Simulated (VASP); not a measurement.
# TiAu (Pmma) in VASP: single point with LDA

Aim: the single point of TiAu with LDA.

Program: VASP 6.6.1. These are calculated values, not measurements. Logs are shortened: lines on timing, memory, paths and dates and some standing lists are left out, and cuts for length are marked.

### Step 1. The cell of the first run

Symmetry: Pmma, No. 51, orthorhombic system. The conventional cell has a = 4.586 Å, b = 2.794 Å, c = 4.912 Å, α = 90.00°, β = 90.00°, γ = 90.00°. Within 3.7 Å of Ti (site symmetry mm2) lie 8 Au at 2.77 to 2.84 Å and 4 Ti at 2.79 to 2.91 Å. Within 3.7 Å of Au (site symmetry mm2) lie 8 Ti at 2.77 to 2.84 Å and 4 Au at 2.79 to 2.88 Å.

### Step 2. Single point, LDA

File INCAR:

```
PREC = Accurate ; ENCUT = 500
EDIFF = 1E-6 ; ISMEAR = 0
SIGMA = 0.05 ; LREAL = False
LASPH = True ; NELM = 120
ALGO = Normal ; ISIF = 2
LWAVE = False ; LCHARG = False
GGA = CA ; NBANDS = 31
GGA_COMPAT = False
```

File KPOINTS:

```
regular mesh
0
Gamma
  10 14 8
```

File POSCAR:

```
TiAu
1.0
    4.5857683640      0.0000000000      0.0000000000
    0.0000000000      2.7936627599      0.0000000000
    0.0000000000      0.0000000000      4.9123224688
Ti Au
2 2
Direct
    0.2500000000      0.0000000000      0.8173024467
    0.7500000000      0.0000000000      0.1826975533
    0.2500000000      0.5000000000      0.3218134570
    0.7500000000      0.5000000000      0.6781865430
```

Potentials or basis: VASP PAW LDA potentials, release 64 (Ti_sv, Au).

The run is started by

```sh
$ cat potpaw_LDA.64/Ti_sv/POTCAR potpaw_LDA.64/Au/POTCAR > POTCAR
$ mpirun -np 1 vasp_std > vasp.out
```

OUTCAR:

```text
PREC = Accurate
   ENCUT = 500
   EDIFF = 1E-6
   ISMEAR = 0
   LREAL = False
   LASPH = True
   NELM = 120
   ISIF = 2
   GGA = CA

 ion  position               nearest neighbor table
   1  0.250  0.000  0.817-   4 2.77   4 2.77   4 2.77   4 2.77   3 2.81   3 2.81   3 2.84   3 2.84
                             2 2.91   2 2.91
   2  0.750  0.000  0.183-   3 2.77   3 2.77   3 2.77   3 2.77   4 2.81   4 2.81   4 2.84   4 2.84
                             1 2.91   1 2.91
   3  0.250  0.500  0.322-   2 2.77   2 2.77   2 2.77   2 2.77   1 2.81   1 2.81   1 2.84   1 2.84
                             4 2.88   4 2.88
   4  0.750  0.500  0.678-   1 2.77   1 2.77   1 2.77   1 2.77   2 2.81   2 2.81   2 2.84   2 2.84
                             3 2.88   3 2.88

  LATTYP: Found a simple orthorhombic cell.
 ALAT       =     2.7936627599
 B/A-ratio  =     1.6414895992
 C/A-ratio  =     1.7583806246

  Lattice vectors:

 A1 = (   0.0000000000,  -2.7936627599,   0.0000000000)
 A2 = (   4.5857683640,   0.0000000000,   0.0000000000)
 A3 = (   0.0000000000,   0.0000000000,   4.9123224688)

Analysis of symmetry for initial positions (statically):
=====================================================================
 Subroutine PRICEL returns:
 Original cell was already a primitive cell.

 Routine SETGRP: Setting up the symmetry group for a
 simple orthorhombic supercell.

 Subroutine GETGRP returns: Found  8 space group operations
 (whereof  4 operations were pure point group operations)
 out of a pool of  8 trial point group operations.

The static configuration has the point symmetry C_2h.
 The point group associated with its full space group is D_2h.

Analysis of symmetry for dynamics (positions and initial velocities):
=====================================================================
 Subroutine PRICEL returns:
 Original cell was already a primitive cell.

 Routine SETGRP: Setting up the symmetry group for a
 simple orthorhombic supercell.

 Subroutine GETGRP returns: Found  8 space group operations
 (whereof  4 operations were pure point group operations)
 out of a pool of  8 trial point group operations.

The dynamic configuration has the point symmetry C_2h.
 The point group associated with its full space group is D_2h.

 Subroutine INISYM returns: Found  8 space group operations
 (whereof  4 operations are pure point group operations),
 and found     1 'primitive' translations

----------------------------------------------------------------------------------------

                                     Primitive cell

  volume of cell :      62.9322

  direct lattice vectors                    reciprocal lattice vectors
     4.585768364  0.000000000  0.000000000     0.218065964  0.000000000  0.000000000
     0.000000000  2.793662760  0.000000000     0.000000000  0.357953012  0.000000000
     0.000000000  0.000000000  4.912322469     0.000000000  0.000000000  0.203569698

  length of vectors
     4.585768364  2.793662760  4.912322469     0.218065964  0.357953012  0.203569698

  position of ions in fractional coordinates (direct lattice)
     0.250000000  0.000000000  0.817302447
     0.750000000  0.000000000  0.182697553
     0.250000000  0.500000000  0.321813457
     0.750000000  0.500000000  0.678186543

  ion indices of the primitive-cell ions
   primitive index   ion index
                 1           1
                 2           2
                 3           3
                 4           4

----------------------------------------------------------------------------------------

 KPOINTS: regular mesh

Automatic generation of k-mesh.
 Grid dimensions read from file:
 generate k-points for:   10   14    8

 Generating k-lattice:

  Cartesian coordinates                     Fractional coordinates (reciprocal lattice)
     0.021806596  0.000000000  0.000000000     0.100000000  0.000000000  0.000000000
     0.000000000  0.025568072  0.000000000     0.000000000  0.071428571  0.000000000
     0.000000000  0.000000000  0.025446212     0.000000000  0.000000000  0.125000000

  Length of vectors
     0.021806596  0.025568072  0.025446212

  Shift w.r.t. Gamma in fractional coordinates (k-lattice)
     0.000000000  0.000000000  0.000000000

 Subroutine IBZKPT returns following result:
 ===========================================

 Found    240 irreducible k-points:

 Following reciprocal coordinates:
            Coordinates               Weight
  0.000000  0.000000  0.000000      1.000000
  0.100000  0.000000  0.000000      2.000000
  0.200000  0.000000  0.000000      2.000000
  0.300000  0.000000  0.000000      2.000000
  0.400000  0.000000  0.000000      2.000000
  0.500000  0.000000  0.000000      1.000000
[... 16 lines left out ...]
  0.400000  0.214286  0.000000      4.000000
  0.500000  0.214286  0.000000      2.000000
 [... further k-points ...]
   k-points           NKPTS =    240   k-points in BZ     NKDIM =    240   number of bands    NBANDS=     31
   number of dos      NEDOS =    301   number of ions     NIONS =      4
   total plane-waves  NPLWV =  25920
   dimension x,y,z NGX =    36 NGY =   20 NGZ =   36
   dimension x,y,z NGXF=    72 NGYF=   40 NGZF=   72
   ions per type =               2   2
   NGX,Y,Z   is equivalent  to a cutoff of  13.05, 11.90, 12.18 a.u.
   NGXF,Y,Z  is equivalent  to a cutoff of  26.10, 23.80, 24.37 a.u.
 SYSTEM =  unknown system
   PREC   = accura    normal or accurate (medium, high low for compatibility)
   ISTART =      0    job   : 0-new  1-cont  2-samecut
   ICHARG =      2    charge: 1-file 2-atom 10-const
   ISPIN  =      1    spin polarized calculation?
   LNONCOLLINEAR =      F non collinear calculations
   LSORBIT =      F    spin-orbit coupling
   LASPH  =      T    aspherical Exc in radial PAW
   ENCUT  =  500.0 eV  36.75 Ry    6.06 a.u.   8.36  5.09  8.96*2*pi/ulx,y,z
   NELM   =    120;   NELMIN=  2; NELMDL= -5     # of ELM steps
   EDIFF  = 0.1E-05   stopping-criterion for ELM
   LREAL  =      F    real-space projection
   EDIFFG = 0.1E-04   stopping-criterion for IOM
   NSW    =      0    number of steps for IOM
   IBRION =     -1    ionic relax: 0-MD 1-quasi-New 2-CG
   NFREE  =      0    steps in history (QN), initial steepest desc. (CG)
   ISIF   =      2    stress and relaxation
   ISYM   =      2    0-nonsym 1-usesym 2-fastsym
   POTIM  = 0.5000    time-step for ionic-motion
   TEBEG  =    0.0;   TEEND  =   0.0 temperature during run
   PSTRESS=    0.0 pullay stress
   NELECT =      46.0000    total number of electrons
   NUPDOWN=      -1.0000    fix difference up-down
   EMIN   =  10.00;   EMAX   =-10.00  energy-range for DOS
   EFERMI =   0.00;   METHOD = LEGACY
   ISMEAR =     0;   SIGMA  =   0.05  broadening in eV -4-tet -1-fermi 0-gaus
   EFERMI_NEDOS =   21; number of points for ismear=-14 and -15
   IALGO  =     38    algorithm
   IMIX   =      4    mixing-type and parameters
     AMIX     =   0.40;   BMIX     =  1.00
     AMIX_MAG =   1.60;   BMIX_MAG =  1.00
  volume/ion in A,a.u.               =      15.73       106.17
  Fermi-wavevector in a.u.,A,eV,Ry     =   1.474698  2.786775 29.589059  2.174734
  Thomas-Fermi vector in A             =   2.589438
   LORBIT       =      0    0 simple, 1 ext, 2 COOP (PROOUT), +10 PAW based schemes
   GGA     = CA    functional components
   LHFCALC =     F    Hartree Fock is set to
   AEXX    =    0.0000 exact exchange contribution
   IVDW    =     0    specifies the selected vdW correction
   LEPSILON=     F    determine dielectric tensor
   LRPA    =     F    only Hartree local field effects (RPA)
 non-spin polarized calculation
 Gauss-broadening in eV      SIGMA  =   0.05
  energy-cutoff  :      500.00
  volume of cell :       62.93
 maximum number of plane-waves:      1624
 NGX is ok and might be reduce to    36

 number of electron      46.0000007 magnetization

 Free energy of the ion-electron system (eV)
  ---------------------------------------------------
  ext. energy  EPLUGINS =         0.00000000
  ---------------------------------------------------
  free energy    TOTEN  =       -27.75248570 eV

  energy without entropy =      -27.74397766  energy(sigma->0) =      -27.74823168

 E-fermi :  10.2787     XC(G=0): -12.8748

 val. band max:       10.2783217397   @ k =   0.2000   0.2143   0.1250
 cond. band min:      10.2796319547   @ k =   0.0000   0.0000   0.1250
 fundamental gap:      0.0013102150
 Fermi energy:        10.2786971074

 k-point     1 :       0.0000    0.0000    0.0000
  band No.  band energies     occupation
      1     -46.0702      2.00000
      2     -46.0252      2.00000
      3     -22.8477      2.00000
      4     -22.8471      2.00000
      5     -22.7191      2.00000
      6     -22.6261      2.00000
[... 23 lines left out ...]
     30      13.0150      0.00000
     31      13.2150      0.00000

 k-point     2 :       0.1000    0.0000    0.0000
  band No.  band energies     occupation
      1     -46.0691      2.00000
      2     -46.0262      2.00000
      3     -22.8503      2.00000
      4     -22.8476      2.00000
      5     -22.7149      2.00000
      6     -22.6287      2.00000
[... 23 lines left out ...]
     30      12.9417      0.00000
     31      13.0932      0.00000

 k-point     3 :       0.2000    0.0000    0.0000
  band No.  band energies     occupation
      1     -46.0657      2.00000
      2     -46.0293      2.00000
      3     -22.8560      2.00000
      4     -22.8493      2.00000
      5     -22.7045      2.00000
      6     -22.6356      2.00000
[... 23 lines left out ...]
     30      12.8028      0.00000
     31      12.9347      0.00000

 k-point     4 :       0.3000    0.0000    0.0000
  band No.  band energies     occupation
      1     -46.0606      2.00000
      2     -46.0341      2.00000
      3     -22.8609      2.00000
      4     -22.8525      2.00000
      5     -22.6916      2.00000
      6     -22.6453      2.00000
[... 635 lines left out ...]
     30      12.9227      0.00000
     31      14.6913      0.00000

 k-point    23 :       0.4000    0.2143    0.0000
  band No.  band energies     occupation
      1     -46.0280      2.00000
      2     -46.0144      2.00000
      3     -22.8365      2.00000
      4     -22.8330      2.00000
      5     -22.6569      2.00000
      6     -22.6321      2.00000
[... 23 lines left out ...]
     30      12.5407      0.00000
     31      14.9099      0.00000

 k-point    24 :       0.5000    0.2143    0.0000
  band No.  band energies     occupation
      1     -46.0212      2.00000
      2     -46.0212      2.00000
      3     -22.8357      2.00000
      4     -22.8357      2.00000
      5     -22.6439      2.00000
      6     -22.6439      2.00000
[... 23 lines left out ...]
     30      12.2719      0.00000
     31      15.0429      0.00000

 [... further k-points ...]

------------------------ aborting loop because EDIFF is reached ----------------------------------------

  FORCE on cell =-STRESS in cart. coord.  units (eV):
  Direction    XX          YY          ZZ          XY          YZ          ZX
  --------------------------------------------------------------------------------------
  -------------------------------------------------------------------------------------
  Total        0.2473074     -0.0074661      0.1387194      0.0000000      0.0000000     -0.0000000
  in kB        6.2961460     -0.1900776      3.5316259      0.0000000      0.0000000     -0.0000000
  external PRESSURE =       3.2125647 kB  Pullay stress =       0.0000000 kB

 VOLUME and BASIS-vectors are now :
 -----------------------------------------------------------------------------
  energy-cutoff  :      500.00
  volume of cell :       62.93
      direct lattice vectors                 reciprocal lattice vectors
     4.585768364  0.000000000  0.000000000     0.218065964  0.000000000  0.000000000
     0.000000000  2.793662760  0.000000000     0.000000000  0.357953012  0.000000000
     0.000000000  0.000000000  4.912322469     0.000000000  0.000000000  0.203569698

 POSITION                                       TOTAL-FORCE (eV/Angst)
 -----------------------------------------------------------------------------------
      1.14644      0.00000      4.01485        -0.000000      0.000000     -0.001915
      3.43933      0.00000      0.89747        -0.000000      0.000000      0.001915
      1.14644      1.39683      1.58085         0.000000     -0.000000      0.014046
      3.43933      1.39683      3.33147        -0.000000      0.000000     -0.014046
 -----------------------------------------------------------------------------------
    total drift:                                0.000000      0.000000     -0.000000

  FREE ENERGIE OF THE ION-ELECTRON SYSTEM (eV)
  ---------------------------------------------------
  free  energy   TOTEN  =       -27.7524857039 eV

  energy  without entropy=      -27.7439776580  energy(sigma->0) =      -27.74823168
```

Wall time 7.1 min (1 thread of Oxide Virtual Turin-like, shared host); peak memory 0.41 GiB.

Results:

```yaml
Free_energy: -27.7525 eV
Pressure: 0.3 GPa
Largest_force: 0.014 eV/Å
Band_gap_on_the_k_mesh: zero (bands 23 and 24 overlap by 1.69 eV)
```

Forces in eV/Å, atoms in the order of the input:
```
Ti   0.000  0.000 -0.002
Ti   0.000  0.000  0.002
Au   0.000  0.000  0.014
Au   0.000  0.000 -0.014
```

Levels at points of the mesh, in eV from the Fermi level:
| k point | band 21 | band 22 | band 23 | band 24 | band 25 | band 26 |
| --- | --- | --- | --- | --- | --- | --- |
| (0.00, 0.00, 0.00) | -1.53 | -0.59 | -0.45 | -0.23 | 0.05 | 1.67 |
| (0.50, 0.00, 0.00) | -0.81 | -0.81 | -0.01 | -0.01 | 0.36 | 0.36 |
| (0.00, 0.50, 0.00) | -1.51 | -1.13 | -0.29 | -0.10 | -0.05 | 0.82 |
| (0.50, 0.50, 0.00) | -1.28 | -1.28 | -0.71 | -0.71 | 0.52 | 0.52 |
| (0.00, 0.00, 0.50) | -1.60 | -0.81 | -0.66 | -0.49 | -0.23 | 0.71 |
| (0.50, 0.00, 0.50) | -3.00 | -3.00 | -0.78 | -0.78 | 0.54 | 0.54 |
| (0.00, 0.50, 0.50) | -0.70 | -0.70 | -0.45 | 0.21 | 0.25 | 2.30 |
| (0.50, 0.50, 0.50) | 0.03 | 0.03 | 0.16 | 0.16 | 0.86 | 0.86 |

Caveat: spin-orbit coupling is left out, which moves the levels of the heavy elements.
